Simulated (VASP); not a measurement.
Write the native input for VASP 6.6.1 that does the following.

```
Task                   : single point
Functional             : PBEsol
Potentials or basis    : VASP PAW PBE potentials, release 64 (Mo_sv, Se)
Cutoff                 : 400 eV
k mesh                 : 9 × 9 × 1
Occupations            : fermi-dirac, width 0.05 eV
Spin                   : no spin polarisation
Dipole correction      : no
Further INCAR settings : ALGO = Normal; EDIFF = 1e-06; NBANDS = 20; NELMDL = -8
```

The structure of MoSe2 lies in POSCAR:

```
MoSe2
1.0
    3.2021487802     -0.0000002887      0.0000000000
   -1.6010741401      2.7731423347      0.0000000000
    0.0000000000      0.0000000000     18.0000000000
Mo Se
1 2
Direct
    0.3333330000      0.6666670000      0.5000000000
    0.6666670000      0.3333330000      0.5937240000
    0.6666670000      0.3333330000      0.4062760000
```

One way to write it, as run:

INCAR

```
ALGO     = Normal         # electronic algorithm
EDIFF    = 1E-6           # SCF threshold, eV
ENCUT    = 400            # plane-wave cutoff, eV
GGA      = PS             # functional
GGA_COMPAT= F            
ISIF     = 2              # what is computed and relaxed
ISMEAR   = -1             # smearing method
LASPH    = T              # aspherical terms in the spheres
LCHARG   = F              # write CHGCAR
LREAL    = F              # projectors in reciprocal space
LWAVE    = F              # write WAVECAR
NBANDS   = 20             # bands
NELM     = 120            # most SCF steps
NELMDL   = -8           
PREC     = Accurate       # precision mode
SIGMA    = 0.05           # smearing width, eV
```

KPOINTS

```
k-points
0
Gamma
  9 9 1
```

Potentials or basis: VASP PAW PBE potentials, release 64 (Mo_sv, Se).

The run is started by

```console
$ cat potpaw_PBE.64/Mo_sv/POTCAR potpaw_PBE.64/Se/POTCAR > POTCAR
$ mpirun -np 1 vasp_std > vasp.out
```

Results of the run:

| Quantity | Value |
| --- | --- |
| Largest force | 0.061 eV/Å |
| Band gap on the k mesh | 1.58 eV (least direct gap 1.81 eV) |

Caveat: there is no dipole correction, which matters where the two faces differ; the PAW data sets were made with another functional, which shifts forces and pressure a little.

Wall time 46 s on 1 thread of Intel(R) Xeon(R) Processor (Emerald Rapids) (shared host), peak memory 0.24 GiB.
